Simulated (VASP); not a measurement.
# HfZr4Ge3 (P-6c2) in VASP: single point with PBE

Aim: the single point of HfZr4Ge3 with PBE.

Program: VASP 6.6.1. These are calculated values, not measurements. Logs are shortened: lines on timing, memory, paths and dates and some standing lists are left out, and cuts for length are marked.

## 1. The cell of the first run

Symmetry: P-6c2, No. 188, hexagonal system. Conventional cell: a = 8.072 Å, b = 8.072 Å, c = 5.622 Å, α = 90.00°, β = 90.00°, γ = 120.00°. Zr (site symmetry m) has 5 Ge at 2.76 to 3.02 Å and 8 Zr at 3.37 to 3.54 Å and 2 Hf at 3.37 Å within 3.6 Å. Within 3.7 Å of Zr (site symmetry 32) lie 8 Zr at 2.81 to 3.37 Å and 6 Ge at 2.87 Å. Within 3.7 Å of Hf (site symmetry 32) lie 2 Hf at 2.81 Å and 6 Ge at 2.86 Å and 6 Zr at 3.37 Å. Within 3.6 Å of Ge (site symmetry m) lie 7 Zr at 2.76 to 3.02 Å and 2 Hf at 2.86 Å and 2 Ge at 3.33 Å.

## 2. Single point, PBE

The input, INCAR:

```
PREC = Accurate
ENCUT = 620
EDIFF = 1E-6
ISMEAR = 0
SIGMA = 0.1
LREAL = F
LASPH = T
NELM = 120
ALGO = Normal
ISIF = 2
LWAVE = F
LCHARG = F
GGA = PE
NBANDS = 114
GGA_COMPAT = F
KPAR = 8
```

The input, KPOINTS:

```
Automatic mesh
0
Gamma
  6 6 6
```

The input, POSCAR:

```
HfZr4Ge3
1.0
    8.0716181655      0.0000000000      0.0000000000
   -4.0358090827      6.9902263810      0.0000000000
    0.0000000000      0.0000000000      5.6218823646
Zr Hf Ge
8 2 6
Direct
    0.9998997874      0.2533713306      0.2500000000
    0.2534715432      0.0001002126      0.2500000000
    0.7466286694      0.7465284568      0.2500000000
    0.2534715432      0.2533713306      0.7500000000
    0.9998997874      0.7465284568      0.7500000000
    0.7466286694      0.0001002126      0.7500000000
    0.6666666667      0.3333333333      0.0000000000
    0.6666666667      0.3333333333      0.5000000000
    0.3333333333      0.6666666667      0.0000000000
    0.3333333333      0.6666666667      0.5000000000
    0.3885908839      0.3898279367      0.2500000000
    0.0012370527      0.6114091161      0.2500000000
    0.6101720633      0.9987629473      0.2500000000
    0.0012370527      0.3898279367      0.7500000000
    0.6101720633      0.6114091161      0.7500000000
    0.3885908839      0.9987629473      0.7500000000
```

Potentials or basis: VASP PAW PBE potentials, release 64 (Zr_sv, Hf_pv, Ge_d).

Started as:

```console
> cat potpaw_PBE.64/Zr_sv/POTCAR potpaw_PBE.64/Hf_pv/POTCAR potpaw_PBE.64/Ge_d/POTCAR > POTCAR
> mpirun -np 8 vasp_std > vasp.out
```

OUTCAR:

```text
PREC = Accurate
   ENCUT = 620
   EDIFF = 1E-6
   ISMEAR = 0
   LREAL = F
   LASPH = T
   NELM = 120
   ISIF = 2
   GGA = PE

 ion  position               nearest neighbor table
   1  1.000  0.253  0.250-  11 2.76  13 2.77  12 2.88  14 3.02  14 3.02   8 3.37   7 3.37  10 3.37
                             9 3.37   6 3.48   6 3.48   4 3.48   4 3.48   2 3.54   3 3.54
   2  0.253  0.000  0.250-  12 2.76  11 2.77  13 2.88  16 3.02  16 3.02   8 3.37   7 3.37  10 3.37
                             9 3.37   4 3.48   4 3.48   5 3.48   5 3.48   1 3.54   3 3.54
   3  0.747  0.747  0.250-  13 2.76  12 2.77  11 2.88  15 3.02  15 3.02   8 3.37   7 3.37  10 3.37
                             9 3.37   5 3.48   5 3.48   6 3.48   6 3.48   2 3.54   1 3.54
   4  0.253  0.253  0.750-  14 2.76  16 2.77  15 2.88  11 3.02  11 3.02   8 3.37   7 3.37  10 3.37
                             9 3.37   2 3.48   2 3.48   1 3.48   1 3.48   6 3.54   5 3.54
   5  1.000  0.747  0.750-  16 2.76  15 2.77  14 2.88  12 3.02  12 3.02   8 3.37   7 3.37  10 3.37
                             9 3.37   3 3.48   3 3.48   2 3.48   2 3.48   6 3.54   4 3.54
   6  0.747  0.000  0.750-  15 2.76  14 2.77  16 2.88  13 3.02  13 3.02   8 3.37   7 3.37  10 3.37
                             9 3.37   1 3.48   1 3.48   3 3.48   3 3.48   5 3.54   4 3.54
   7  0.667  0.333  0.000-   8 2.81   8 2.81  14 2.87  13 2.87  12 2.87  16 2.87  11 2.87  15 2.87
                             1 3.37   6 3.37   2 3.37   5 3.37   4 3.37   3 3.37
   8  0.667  0.333  0.500-   7 2.81   7 2.81  14 2.87  13 2.87  12 2.87  16 2.87  11 2.87  15 2.87
                             1 3.37   6 3.37   2 3.37   5 3.37   4 3.37   3 3.37
   9  0.333  0.667  0.000-  10 2.81  10 2.81  15 2.86  11 2.86  12 2.86  16 2.86  14 2.86  13 2.86
                             5 3.37   2 3.37   6 3.37   1 3.37   3 3.37   4 3.37
  10  0.333  0.667  0.500-   9 2.81   9 2.81  15 2.86  11 2.86  12 2.86  16 2.86  14 2.86  13 2.86
                             5 3.37   2 3.37   6 3.37   1 3.37   3 3.37   4 3.37
  11  0.389  0.390  0.250-   1 2.76   2 2.77   9 2.86  10 2.86   7 2.87   8 2.87   3 2.88   4 3.02
                             4 3.02
  12  0.001  0.611  0.250-   2 2.76   3 2.77   9 2.86  10 2.86   7 2.87   8 2.87   1 2.88   5 3.02
                             5 3.02
  13  0.610  0.999  0.250-   3 2.76   1 2.77   9 2.86  10 2.86   7 2.87   8 2.87   2 2.88   6 3.02
                             6 3.02
  14  0.001  0.390  0.750-   4 2.76   6 2.77   9 2.86  10 2.86   7 2.87   8 2.87   5 2.88   1 3.02
                             1 3.02
  15  0.610  0.611  0.750-   6 2.76   5 2.77   9 2.86  10 2.86   7 2.87   8 2.87   4 2.88   3 3.02
                             3 3.02
  16  0.389  0.999  0.750-   5 2.76   4 2.77   9 2.86  10 2.86   7 2.87   8 2.87   6 2.88   2 3.02
                             2 3.02

  LATTYP: Found a hexagonal cell.
 ALAT       =     8.0716181655
 C/A-ratio  =     0.6965000387

  Lattice vectors:

 A1 = (   8.0716181655,   0.0000000000,   0.0000000000)
 A2 = (  -4.0358090827,   6.9902263810,   0.0000000000)
 A3 = (   0.0000000000,   0.0000000000,   5.6218823646)

Analysis of symmetry for initial positions (statically):
=====================================================================
 Subroutine PRICEL returns:
 Original cell was already a primitive cell.

[... 173 lines left out ...]
  Fermi-wavevector in a.u.,A,eV,Ry     =   1.403806  2.652808 26.812594  1.970670
  Thomas-Fermi vector in A             =   2.526431
   LORBIT       =      0    0 simple, 1 ext, 2 COOP (PROOUT), +10 PAW based schemes
   GGA     = PE    functional components
   LHFCALC =     F    Hartree Fock is set to
   AEXX    =    0.0000 exact exchange contribution
   IVDW    =     0    specifies the selected vdW correction
   LEPSILON=     F    determine dielectric tensor
   LRPA    =     F    only Hartree local field effects (RPA)
 non-spin polarized calculation
 Gauss-broadening in eV      SIGMA  =   0.10
  energy-cutoff  :      620.00
  volume of cell :      317.20
 maximum number of plane-waves:     11172
 NGX is ok and might be reduce to    70

 number of electron     199.9999999 magnetization

 Free energy of the ion-electron system (eV)
  ---------------------------------------------------
  ext. energy  EPLUGINS =         0.00000000
  ---------------------------------------------------
  free energy    TOTEN  =      -127.66160039 eV

  energy without entropy =     -127.62272170  energy(sigma->0) =     -127.64216105

 E-fermi :   8.4325     XC(G=0): -11.5375

 val. band max:        8.4322277875   @ k =   0.0000   0.0000   0.1667
 cond. band min:       8.4517709095   @ k =   0.1667   0.0000   0.3333
 fundamental gap:      0.0195431220
 Fermi energy:         8.4324675875

 k-point     1 :       0.0000    0.0000    0.0000
  band No.  band energies     occupation
      1     -40.5748      2.00000
      2     -40.5551      2.00000
      3     -40.5551      2.00000
      4     -40.5395      2.00000
      5     -40.5382      2.00000
      6     -40.5382      2.00000
[... 2749 lines left out ...]
    111      10.1951      0.00000
    112      10.1951      0.00000

 [... further k-points ...]

 [bands above 112 left out]

------------------------ aborting loop because EDIFF is reached ----------------------------------------

  FORCE on cell =-STRESS in cart. coord.  units (eV):
  Direction    XX          YY          ZZ          XY          YZ          ZX
  --------------------------------------------------------------------------------------
  -------------------------------------------------------------------------------------
  Total        0.1321014      0.1321014     -0.0095424      0.0000000      0.0000000      0.0000000
  in kB        0.6672437      0.6672437     -0.0481986      0.0000000      0.0000000      0.0000000
  external PRESSURE =       0.4287629 kB  Pullay stress =       0.0000000 kB

 VOLUME and BASIS-vectors are now :
 -----------------------------------------------------------------------------
  energy-cutoff  :      620.00
  volume of cell :      317.20
      direct lattice vectors                 reciprocal lattice vectors
     8.071618166  0.000000000  0.000000000     0.123890895  0.071528442  0.000000000
    -4.035809083  6.990226381  0.000000000     0.000000000  0.143056883  0.000000000
     0.000000000  0.000000000  5.621882365     0.000000000  0.000000000  0.177876365

 POSITION                                       TOTAL-FORCE (eV/Angst)
 -----------------------------------------------------------------------------------
      7.04825      1.77112      1.40547         0.004800      0.005207      0.000000
      2.04552      0.00070      1.40547         0.002110     -0.006761     -0.000000
      3.01366      5.21840      1.40547        -0.006910      0.001553     -0.000000
      1.02337      1.77112      4.21641        -0.004800      0.005207      0.000000
      5.05796      5.21840      4.21641         0.006910      0.001553      0.000000
      6.02610      0.00070      4.21641        -0.002110     -0.006761      0.000000
[... 8 lines left out ...]
      2.45755      4.27389      4.21641        -0.018520     -0.003036     -0.000000
     -0.89426      6.98158      4.21641         0.011890     -0.014521     -0.000000
 -----------------------------------------------------------------------------------
    total drift:                               -0.000002      0.000001     -0.000000

  FREE ENERGIE OF THE ION-ELECTRON SYSTEM (eV)
  ---------------------------------------------------
  free  energy   TOTEN  =      -127.6616003949 eV

  energy  without entropy=     -127.6227216991  energy(sigma->0) =     -127.64216105
```

OSZICAR:

```text
N       E                     dE             d eps       ncg     rms          rms(c)
DAV:   1     0.423155992138E+04    0.42316E+04   -0.90755E+04  8970   0.406E+03
DAV:   2     0.911583730712E+03   -0.33200E+04   -0.31716E+04  6680   0.138E+03
DAV:   3     0.243017673368E+02   -0.88728E+03   -0.86230E+03  6454   0.380E+02
DAV:   4    -0.121040453301E+03   -0.14534E+03   -0.13973E+03  8630   0.139E+02
DAV:   5    -0.134948634877E+03   -0.13908E+02   -0.13706E+02 10248   0.361E+01    0.778E+01
DAV:   6    -0.128161817300E+03    0.67868E+01   -0.37218E+01 11080   0.448E+01    0.385E+01
DAV:   7    -0.128098763409E+03    0.63054E-01   -0.15283E+01  8264   0.123E+01    0.184E+01
DAV:   8    -0.127724310942E+03    0.37445E+00   -0.52006E+00  9232   0.647E+00    0.818E+00
DAV:   9    -0.127774362890E+03   -0.50052E-01   -0.20458E+00  9616   0.323E+00    0.528E+00
DAV:  10    -0.127661770510E+03    0.11259E+00   -0.61405E-01  8344   0.207E+00    0.166E+00
DAV:  11    -0.127661793289E+03   -0.22779E-04   -0.50322E-02  9400   0.849E-01    0.797E-01
DAV:  12    -0.127661776133E+03    0.17156E-04   -0.68836E-03  9152   0.316E-01    0.114E-01
DAV:  13    -0.127661629014E+03    0.14712E-03   -0.18936E-03  8960   0.213E-01    0.645E-02
DAV:  14    -0.127661597822E+03    0.31192E-04   -0.15676E-04  9088   0.417E-02    0.466E-02
DAV:  15    -0.127661602170E+03   -0.43479E-05   -0.38589E-05  8408   0.225E-02    0.159E-02
DAV:  16    -0.127661600713E+03    0.14566E-05   -0.55283E-06  6184   0.825E-03    0.394E-03
DAV:  17    -0.127661600395E+03    0.31836E-06   -0.46610E-07  4032   0.349E-03
   1 F= -.12766160E+03 E0= -.12764216E+03  d E =-.388787E-01
```

It took 9.5 min on 8 MPI ranks of AMD EPYC 7R43 (Zen 3), shared host; peak memory 1.2 GiB.

Results:

| Quantity | Value |
| --- | --- |
| Free energy | -127.6616 eV |
| Pressure | 0.0 GPa |
| Largest force | 0.019 eV/Å |
| Band gap on the k mesh | zero (bands 100 and 101 overlap by 0.70 eV) |

Forces on the atoms (eV/Å):
```
Zr   0.005  0.005  0.000
Zr   0.002 -0.007  0.000
Zr  -0.007  0.002  0.000
Zr  -0.005  0.005  0.000
Zr   0.007  0.002  0.000
Zr  -0.002 -0.007  0.000
Zr   0.000  0.000  0.000
Zr   0.000  0.000  0.000
Hf   0.000  0.000  0.000
Hf   0.000  0.000  0.000
Ge  -0.007  0.018  0.000
Ge   0.019 -0.003  0.000
Ge  -0.012 -0.015  0.000
Ge   0.007  0.018  0.000
Ge  -0.019 -0.003  0.000
Ge   0.012 -0.015  0.000
```

Caveat: spin-orbit coupling is left out, which moves the levels of the heavy elements.
